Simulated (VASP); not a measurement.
Input of a VASP 6.6.1 run:

Contents of POSCAR:

```
Si3Sn
1.0
    0.0000000000      3.4258729604      3.4258729604
    3.4258729604      0.0000000000      3.4258729604
    3.4258729604      3.4258729604      0.0000000000
Si Sn
3 1
Direct
    0.5000000000      0.5000000000      0.5000000000
    0.2500000000      0.2500000000      0.2500000000
    0.7500000000      0.7500000000      0.7500000000
    0.0000000000      0.0000000000      0.0000000000
```

INCAR.step1

```
SYSTEM = Si3Sn
PREC     = Accurate       ! precision mode
ENCUT    = 550            ! plane-wave cutoff, eV
ISMEAR   = 0              ! smearing method
SIGMA    = 0.1            ! smearing width, eV
LREAL    = .FALSE.        ! projectors in reciprocal space
LASPH    = .TRUE.         ! aspherical terms in the spheres
NELM     = 120            ! most SCF steps
NBANDS   = 21             ! bands
GGA      = PE             ! functional
ALGO     = Normal         ! electronic algorithm
EDIFF    = 1E-5           ! SCF threshold, eV
LWAVE    = .TRUE.         ! write WAVECAR
LCHARG   = .FALSE.        ! write CHGCAR
GGA_COMPAT= .FALSE.
```

INCAR.step2

```
SYSTEM = Si3Sn
PREC     = Accurate       ! precision mode
ENCUT    = 550            ! plane-wave cutoff, eV
EDIFF    = 1E-6           ! SCF threshold, eV
ISMEAR   = 0              ! smearing method
SIGMA    = 0.1            ! smearing width, eV
LREAL    = .FALSE.        ! projectors in reciprocal space
LASPH    = .TRUE.         ! aspherical terms in the spheres
NELM     = 120            ! most SCF steps
ALGO     = Normal         ! electronic algorithm
ISIF     = 2              ! what is computed and relaxed
LWAVE    = .FALSE.        ! write WAVECAR
LCHARG   = .FALSE.        ! write CHGCAR
METAGGA  = R2SCAN         ! meta-GGA
LMIXTAU  = .TRUE.       
NBANDS   = 21             ! bands
ISTART   = 1            
GGA_COMPAT= .FALSE.
```

KPOINTS

```
Automatic mesh
0
G
  4 4 4
  0 0 0
```

Potentials or basis: VASP PAW PBE potentials, release 64 (Si, Sn_d).

Run with:

```bash
$ cat potpaw_PBE.64/Si/POTCAR potpaw_PBE.64/Sn_d/POTCAR > POTCAR
$ cp INCAR.step1 INCAR
$ mpirun -np 1 vasp_std > vasp.out
$ cp INCAR.step2 INCAR
$ mpirun -np 1 vasp_std > vasp.out
```

Task: What does it give for the pressure?

Result: -6.6 GPa.

Task: Estimate the band gap on the k mesh.

Result: Zero (band 13 reaches 10.10 eV, above the bottom of band 14 at 5.69 eV).

Caveat: the k points lie up to 0.40 Å⁻¹ apart; the PAW data sets were made with another functional, which shifts forces and pressure a little; spin-orbit coupling is left out, which moves the levels of the heavy elements.

Time and hardware: the r2SCAN single point behind this (4 atoms in its input) took 48 s of wall time on one MPI rank of AMD EPYC 9R45 (Zen 5). The host was shared, so the time is rough.
